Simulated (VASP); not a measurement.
Write the native input for VASP 6.6.1 that does the following.

```yaml
Task: single point
Functional: PBE
Potentials_or_basis: VASP PAW PBE potentials, release 64 (O, H, Li_sv, Cl)
Cutoff: 650 eV
k_mesh: 1 × 1 × 1
Occupations: fermi-dirac, width 0.002 eV
Spin: no spin polarisation
Dipole_correction: no
Further_INCAR_settings: ALGO = Normal; EDIFF = 1e-06; NBANDS = 56
```

The structure of LiH16ClO8 lies in POSCAR:

```
LiH16ClO8
1.0
    6.5731380000      0.0000000000      0.0000000000
    0.0000000000      6.5731380000      0.0000000000
    0.0000000000      0.0000000000      6.5731380000
O H Li Cl
8 16 1 1
Direct
    0.6070312231      0.6116104667      0.6626819641
    0.7961798459      0.6580114399      1.0452389711
    1.0246856220      0.3248828794      0.5899921773
    0.4350433537      0.8706800314      0.2780711435
    0.1289490651      0.0040924137      0.0662545043
    0.0696318866      0.7577963524      0.4495873965
    0.2949884819      0.4760739848      0.2001783623
    0.3846108206      0.2026125117      0.7309902820
    0.5263391701      0.6837829968      0.5618168978
    0.5650573592      0.4627165899      0.6581940011
    0.7576290046      0.6736964902      0.9065685218
    0.7811641867      0.5138793678      1.0819489869
    0.9983968083      0.3150245743      0.4443691887
    0.8830789799      0.3104149038      0.6388881536
    0.5341740885      0.9639535942      0.3445842762
    0.5017999014      0.8097806558      0.1560594042
    0.0982939960      0.1473877469      0.0686125866
    0.2484505878     -0.0211923133      0.1609581299
    0.0288598840      0.6249222213      0.5054663389
    0.2162741753      0.7422786499      0.4311943550
    0.3618515236      0.5139402216      0.0654481923
    0.4087697535      0.3959448288      0.2545207479
    0.2668132025      0.2695364071      0.6804512548
    0.3463186076      0.0951448152      0.8164593532
   -0.0730396958      0.8475251851      0.2057464791
    0.7195193529      0.2001022951      0.2329176719
```

The input as run:

INCAR

```
PREC = Accurate ; ENCUT = 650
EDIFF = 1E-6 ; ISMEAR = -1
SIGMA = 0.002 ; LREAL = False
LASPH = True ; NELM = 120
ALGO = Normal ; ISIF = 2
LWAVE = False ; LCHARG = True
GGA = PE ; LELF = True
LVHAR = True ; NBANDS = 56
GGA_COMPAT = False
```

KPOINTS

```
Automatic mesh
0
Gamma
  1 1 1
```

Potentials or basis: VASP PAW PBE potentials, release 64 (O, H, Li_sv, Cl).

Command:

```bash
$ cat potpaw_PBE.64/O/POTCAR potpaw_PBE.64/H/POTCAR potpaw_PBE.64/Li_sv/POTCAR potpaw_PBE.64/Cl/POTCAR > POTCAR
$ mpirun -np 1 vasp_gam > vasp.out
```

Results of the run:

- Pressure: 0.8 GPa
- Largest force: 3.056 eV/Å

Caveat: the k points lie up to 0.96 Å⁻¹ apart, too coarse for converged energies, forces and pressures; the atoms stand as in a frame of molecular dynamics.

Wall time 42 s on 1 thread of Intel(R) Xeon(R) Processor (Emerald Rapids), with other jobs on the host, peak memory 0.42 GiB.
